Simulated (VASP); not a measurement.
# CoSn (P6/mmm) in VASP: a series of runs

CoSn is run at these levels: r2SCAN, PBE; tasks: single point.

Program: VASP 6.6.1. These are calculated values, not measurements. Logs are shortened: lines on timing, memory, paths and dates and some standing lists are left out, and cuts for length are marked.

## 1. The cell of the first run

The structure is hexagonal, space group P6/mmm (No. 191). The conventional cell has a = 5.244 Å, b = 5.244 Å, c = 4.183 Å, α = 90.00°, β = 90.00°, γ = 120.00°. Within 3.4 Å of Co (site symmetry mmm) lie 6 Sn at 2.58 to 2.62 Å and 4 Co at 2.62 Å. Sn (site symmetry -6m2) has 6 Co at 2.58 Å and 3 Sn at 3.03 Å within 3.4 Å. Sn (site symmetry 6/mmm) has 6 Co at 2.62 Å within 3.5 Å.

## 2. Single point, r2SCAN

Contents of POSCAR:

```
CoSn
1.0
    5.2437482922      0.0000000000      0.0000000000
   -2.6218741461      4.5412192321      0.0000000000
    0.0000000000      0.0000000000      4.1829415985
Co Sn
3 3
Direct
    0.0000000000      0.5000000000      0.0000000000
    0.5000000000      0.5000000000      0.0000000000
    0.5000000000      0.0000000000      0.0000000000
    0.6666666667      0.3333333333      0.5000000000
    0.3333333333      0.6666666667      0.5000000000
    0.0000000000      0.0000000000      0.0000000000
```

Contents of INCAR.step1:

```
SYSTEM = CoSn
PREC     = Accurate       ! precision mode
ENCUT    = 520            ! plane-wave cutoff, eV
ISMEAR   = 0              ! smearing method
SIGMA    = 0.05           ! smearing width, eV
LREAL    = .False.        ! projectors in reciprocal space
LASPH    = .True.         ! aspherical terms in the spheres
NELM     = 80             ! most SCF steps
NBANDS   = 44             ! bands
GGA      = PE             ! functional
ALGO     = Normal         ! electronic algorithm
EDIFF    = 1E-4           ! SCF threshold, eV
LWAVE    = .True.         ! write WAVECAR
LCHARG   = .False.        ! write CHGCAR
```

Contents of INCAR.step2:

```
SYSTEM = CoSn
PREC     = Accurate       ! precision mode
ENCUT    = 520            ! plane-wave cutoff, eV
EDIFF    = 1E-6           ! SCF threshold, eV
ISMEAR   = 0              ! smearing method
SIGMA    = 0.05           ! smearing width, eV
LREAL    = .False.        ! projectors in reciprocal space
LASPH    = .True.         ! aspherical terms in the spheres
NELM     = 80             ! most SCF steps
ALGO     = Normal         ! electronic algorithm
ISIF     = 2              ! what is computed and relaxed
LWAVE    = .False.        ! write WAVECAR
LCHARG   = .False.        ! write CHGCAR
METAGGA  = R2SCAN         ! meta-GGA
LMIXTAU  = .True.       
NBANDS   = 44             ! bands
ISTART   = 1
```

Contents of KPOINTS:

```
Automatic mesh
0
Gamma
  6 6 8
  0 0 0
```

Potentials or basis: VASP PAW PBE potentials, release 64 (Co, Sn_d).

On the command line:

```console
$ cat potpaw_PBE.64/Co/POTCAR potpaw_PBE.64/Sn_d/POTCAR > POTCAR
$ cp INCAR.step1 INCAR
$ mpirun -np 1 vasp_std > vasp.out
$ cp INCAR.step2 INCAR
$ mpirun -np 1 vasp_std > vasp.out
```

OUTCAR:

```text
SYSTEM = CoSn
   PREC = Accurate
   ENCUT = 520
   EDIFF = 1E-6
   ISMEAR = 0
   LREAL = .False.
   LASPH = .True.
   NELM = 80
   ISIF = 2
   METAGGA = R2SCAN
   ISTART = 1

 ion  position               nearest neighbor table
   1  0.000  0.500  0.000-   4 2.58   5 2.58   4 2.58   5 2.58   2 2.62   2 2.62   6 2.62   6 2.62
                             3 2.62   3 2.62
   2  0.500  0.500  0.000-   4 2.58   5 2.58   4 2.58   5 2.58   1 2.62   1 2.62   6 2.62   3 2.62
                             3 2.62   6 2.62
   3  0.500  0.000  0.000-   4 2.58   5 2.58   4 2.58   5 2.58   6 2.62   6 2.62   1 2.62   2 2.62
                             2 2.62   1 2.62
   4  0.667  0.333  0.500-   1 2.58   1 2.58   3 2.58   3 2.58   2 2.58   2 2.58   5 3.03   5 3.03
                             5 3.03   6 3.68   6 3.68   6 3.68   6 3.68   6 3.68   6 3.68
   5  0.333  0.667  0.500-   1 2.58   1 2.58   3 2.58   3 2.58   2 2.58   2 2.58   4 3.03   4 3.03
                             4 3.03   6 3.68   6 3.68   6 3.68   6 3.68   6 3.68   6 3.68
   6  0.000  0.000  0.000-   3 2.62   3 2.62   1 2.62   1 2.62   2 2.62   2 2.62   5 3.68   4 3.68
                             5 3.68   4 3.68   4 3.68   5 3.68   5 3.68   4 3.68   5 3.68   5 3.68

  LATTYP: Found a hexagonal cell.
 ALAT       =     5.2437482922
 C/A-ratio  =     0.7977006838

  Lattice vectors:

 A1 = (   5.2437482922,   0.0000000000,   0.0000000000)
 A2 = (  -2.6218741461,   4.5412192321,   0.0000000000)
 A3 = (   0.0000000000,   0.0000000000,   4.1829415985)

Analysis of symmetry for initial positions (statically):
=====================================================================
 Subroutine PRICEL returns:
 Original cell was already a primitive cell.

 Routine SETGRP: Setting up the symmetry group for a
 hexagonal supercell.

 Subroutine GETGRP returns: Found 24 space group operations
 (whereof 24 operations were pure point group operations)
 out of a pool of 24 trial point group operations.

The static configuration has the point symmetry D_6h.

Analysis of symmetry for dynamics (positions and initial velocities):
=====================================================================
 Subroutine PRICEL returns:
 Original cell was already a primitive cell.

 Routine SETGRP: Setting up the symmetry group for a
 hexagonal supercell.

 Subroutine GETGRP returns: Found 24 space group operations
 (whereof 24 operations were pure point group operations)
 out of a pool of 24 trial point group operations.

The dynamic configuration has the point symmetry D_6h.

 Subroutine INISYM returns: Found 24 space group operations
[... 109 lines left out ...]
   IBRION =     -1    ionic relax: 0-MD 1-quasi-New 2-CG
   NFREE  =      0    steps in history (QN), initial steepest desc. (CG)
   ISIF   =      2    stress and relaxation
   ISYM   =      2    0-nonsym 1-usesym 2-fastsym
   POTIM  = 0.5000    time-step for ionic-motion
   TEBEG  =    0.0;   TEEND  =   0.0 temperature during run
   PSTRESS=    0.0 pullay stress
   NELECT =      69.0000    total number of electrons
   NUPDOWN=      -1.0000    fix difference up-down
   EMIN   =  10.00;   EMAX   =-10.00  energy-range for DOS
   EFERMI =   0.00;   METHOD = LEGACY
   ISMEAR =     0;   SIGMA  =   0.05  broadening in eV -4-tet -1-fermi 0-gaus
   EFERMI_NEDOS =   21; number of points for ismear=-14 and -15
   IALGO  =     38    algorithm
   IMIX   =      4    mixing-type and parameters
     AMIX     =   0.40;   BMIX     =  1.00
     AMIX_MAG =   1.60;   BMIX_MAG =  1.00
  volume/ion in A,a.u.               =      16.60       112.03
  Fermi-wavevector in a.u.,A,eV,Ry     =   1.448524  2.737314 28.548058  2.098223
  Thomas-Fermi vector in A             =   2.566355
   LORBIT       =      0    0 simple, 1 ext, 2 COOP (PROOUT), +10 PAW based schemes
   METAGGA = R2SCAN    functional components
   LHFCALC =     F    Hartree Fock is set to
   AEXX    =    0.0000 exact exchange contribution
   IVDW    =     0    specifies the selected vdW correction
   LEPSILON=     F    determine dielectric tensor
   LRPA    =     F    only Hartree local field effects (RPA)
 non-spin polarized calculation
 Gauss-broadening in eV      SIGMA  =   0.05
  energy-cutoff  :      520.00
  volume of cell :       99.61
 maximum number of plane-waves:      2698
 NGX is ok and might be reduce to    40
   NGX = 19   NGY = 19   NGZ = 15

 number of electron      69.0000005 magnetization

 Free energy of the ion-electron system (eV)
  ---------------------------------------------------
  ext. energy  EPLUGINS =         0.00000000
  ---------------------------------------------------
  free energy    TOTEN  =      -113.66738260 eV

  energy without entropy =     -113.66432068  energy(sigma->0) =     -113.66585164

 E-fermi :  10.0473     XC(G=0): -12.9055

 val. band max:       10.0437225163   @ k =   0.3333   0.3333   0.2500
 cond. band min:      10.0529330319   @ k =   0.3333  -0.0000   0.1250
 fundamental gap:      0.0092105156
 Fermi energy:        10.0472734797

 k-point     1 :       0.0000    0.0000    0.0000
  band No.  band energies     occupation
      1     -12.1570      2.00000
      2     -12.0289      2.00000
      3     -12.0289      2.00000
      4     -11.9647      2.00000
      5     -11.9647      2.00000
      6     -11.8766      2.00000
[... 1117 lines left out ...]
     43      16.4985      0.00000
     44      17.9336      0.00000

 [... further k-points ...]

------------------------ aborting loop because EDIFF is reached ----------------------------------------

  FORCE on cell =-STRESS in cart. coord.  units (eV):
  Direction    XX          YY          ZZ          XY          YZ          ZX
  --------------------------------------------------------------------------------------
  -------------------------------------------------------------------------------------
  Total        0.1659555      0.1659555      0.1640897      0.0000000      0.0000000     -0.0000000
  in kB        2.6693545      2.6693545      2.6393425      0.0000000      0.0000000     -0.0000000
  external PRESSURE =       2.6593505 kB  Pullay stress =       0.0000000 kB

 VOLUME and BASIS-vectors are now :
 -----------------------------------------------------------------------------
  energy-cutoff  :      520.00
  volume of cell :       99.61
      direct lattice vectors                 reciprocal lattice vectors
     5.243748292  0.000000000  0.000000000     0.190703280  0.110102590  0.000000000
    -2.621874146  4.541219232  0.000000000     0.000000000  0.220205180  0.000000000
     0.000000000  0.000000000  4.182941599     0.000000000  0.000000000  0.239066211

 POSITION                                       TOTAL-FORCE (eV/Angst)
 -----------------------------------------------------------------------------------
     -1.31094      2.27061      0.00000        -0.000000      0.000000      0.000000
      1.31094      2.27061      0.00000         0.000000      0.000000      0.000000
      2.62187      0.00000      0.00000        -0.000000      0.000000      0.000000
      2.62187      1.51374      2.09147        -0.000000      0.000000      0.000000
     -0.00000      3.02748      2.09147         0.000000      0.000000     -0.000000
      0.00000      0.00000      0.00000        -0.000000      0.000000      0.000000
 -----------------------------------------------------------------------------------
    total drift:                               -0.000000      0.000000     -0.000000

  FREE ENERGIE OF THE ION-ELECTRON SYSTEM (eV)
  ---------------------------------------------------
  free  energy   TOTEN  =      -113.6673826046 eV

  energy  without entropy=     -113.6643206782  energy(sigma->0) =     -113.66585164
```

It took 8.8 min on 1 thread of Intel Xeon 8259CL, shared host; peak memory 0.31 GiB.

Results:

| Property | Result |
| --- | --- |
| Free energy | -113.6674 eV |
| Pressure | 0.3 GPa |
| Band gap on the k mesh | zero (an odd number of electrons rules out a gap without spin polarisation) |

Caveat: the PAW data sets were made with another functional, which shifts forces and pressure a little; spin-orbit coupling is left out, which moves the levels of the heavy elements; the run has no spin polarisation. Spin polarisation is off, so any magnetic state and its effect on volume and gap are missing.

## 3. Single point, PBE, collinear spin, ferromagnetic start

This run uses another cell than the first one, of 17.14 Å³/atom.

Contents of INCAR:

```
ALGO = Fast
EDIFF = 1E-6
ENCUT = 520
GGA = PE
ISIF = 2
ISMEAR = 0
ISPIN = 2
LASPH = T
LCHARG = F
LMAXMIX = 4
LORBIT = 11
LREAL = F
LWAVE = F
MAGMOM = 1.5 1.5 1.5 0 0 0
NBANDS = 48
NELM = 150
PREC = Accurate
SIGMA = 0.05
```

Contents of KPOINTS:

```
k-points
0
Gamma
  4 4 6
```

POSCAR, as its differences from that of step 2:

```diff
@@ -2,5 +2,5 @@
 1.0
-    5.2437482922      0.0000000000      0.0000000000
-   -2.6218741461      4.5412192321      0.0000000000
-    0.0000000000      0.0000000000      4.1829415985
+    5.2962604276      0.0000000000      0.0000000000
+   -2.6481302138      4.5866960753      0.0000000000
+    0.0000000000      0.0000000000      4.2332336388
 Co Sn
```

Potentials or basis: VASP PAW PBE potentials, release 64 (Co, Sn_d).

On the command line:

```console
$ cat potpaw_PBE.64/Co/POTCAR potpaw_PBE.64/Sn_d/POTCAR > POTCAR
$ mpirun -np 1 vasp_std > vasp.out
```

It took 4 min on 1 thread of Intel Xeon 8259CL, shared host; peak memory 0.32 GiB.

Results (log left out):

* Free energy: -33.2082 eV
* Pressure: -0.1 GPa
* Net moment: 0.00 μB per cell
* Valence electrons inside the program's atomic spheres: Co 8.31; Sn 12.43, 12.29 (each value once)

Stress tensor (GPa, compression positive):
```
-0.06  0.00  0.00
 0.00 -0.06  0.00
 0.00  0.00 -0.16
```

Levels at points of the mesh, in eV from the Fermi level:
Spin up:
```
           k point  band 32  band 33  band 34  band 35  band 36  band 37
(0.00, 0.00, 0.00)    -0.43    -0.41    -0.41     0.50     0.58     1.34
(0.50, 0.00, 0.00)    -0.42    -0.41     0.70     0.99     1.62     1.77
(0.00, 0.00, 0.50)    -0.50    -0.49    -0.49    -0.39    -0.39    -0.11
(0.50, 0.00, 0.50)    -0.69    -0.50    -0.44    -0.39    -0.14     0.43
```
Spin down:
```
           k point  band 31  band 32  band 33  band 34  band 35  band 36  band 37  band 38
(0.00, 0.00, 0.00)    -0.43    -0.43    -0.41    -0.41     0.50     0.58     1.34     1.34
(0.50, 0.00, 0.00)    -0.63    -0.42    -0.41     0.70     0.99     1.62     1.77     2.42
(0.00, 0.00, 0.50)    -0.93    -0.50    -0.49    -0.49    -0.39    -0.39    -0.11     0.50
(0.50, 0.00, 0.50)    -0.94    -0.69    -0.50    -0.44    -0.39    -0.14     0.43     1.23
```

Caveat: spin-orbit coupling is left out, which moves the levels of the heavy elements.
